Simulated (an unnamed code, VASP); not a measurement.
## CsRu4: VASP beside the unnamed code

```
Cs Ru
1.0
     8.65569    0.00000    0.00000
     0.00000    3.15642    2.32639
     0.00000   -3.15642    2.32639
Cs Ru
1 4
Direct
  0.00000 0.11840 0.11840
  0.36684 0.43034 0.80594
  0.63316 0.80594 0.43034
  0.36684 0.80594 0.43034
  0.63316 0.43034 0.80594
```

Alike in both runs: functional PBE; k mesh 2 × 4 × 4; occupations gaussian, width 0.2 eV; no spin polarisation.

The unnamed code relaxed the structure, and its values are those at the end. VASP's run is a single point on that final structure, the one shown.

```csv
,VASP,unnamed code
version,VASP 6.6.1,unnamed code
potentials or method,"VASP PAW PBE potentials, release 64 (Cs_sv, Ru_pv)","scalar-relativistic, plane waves, PAW"
plane-wave cutoff (eV),520,420
valence electrons in the cell,65,73
```

VASP gave:

```
gap on the k mesh at the Fermi level (eV) : none
pressure (GPa)                            : 0.5
rms of the force components (eV/Å)        : 0.036
```

Problem. What did the unnamed code give for the same quantities?

Solution. gap on the k mesh at the Fermi level (eV): none; pressure (GPa): 0.3; rms of the force components (eV/Å): 0.014.

A gap of «none» marks a metal or a gap that the smearing closes. VASP's potentials hold 65 valence electrons a cell and the unnamed code's 73, so a difference there can come from the potentials and not from the codes.

The k mesh is coarse, so the values compare programs but aren't converged. Spin-orbit coupling is off throughout.

Cost of the runs:

|  | VASP | unnamed code |
| --- | --- | --- |
| wall time | not given | 54 s |
| run on | 1 core | 1 thread |
| processor | Intel Xeon 6975P-C (Granite Rapids) | Arm Neoverse V2 |
| launch command | `mpirun -np 1 vasp_std > vasp.out` | `dft run input.yaml --threads 1 --pin off --max-ram 2560MiB --backend cpu --events-out ev --progress --plain --runs-dir out` |

Each run was timed once on a shared host, so it is rough. The unnamed code's time covers its whole relaxation, of 8 steps. The unnamed code was a development build.
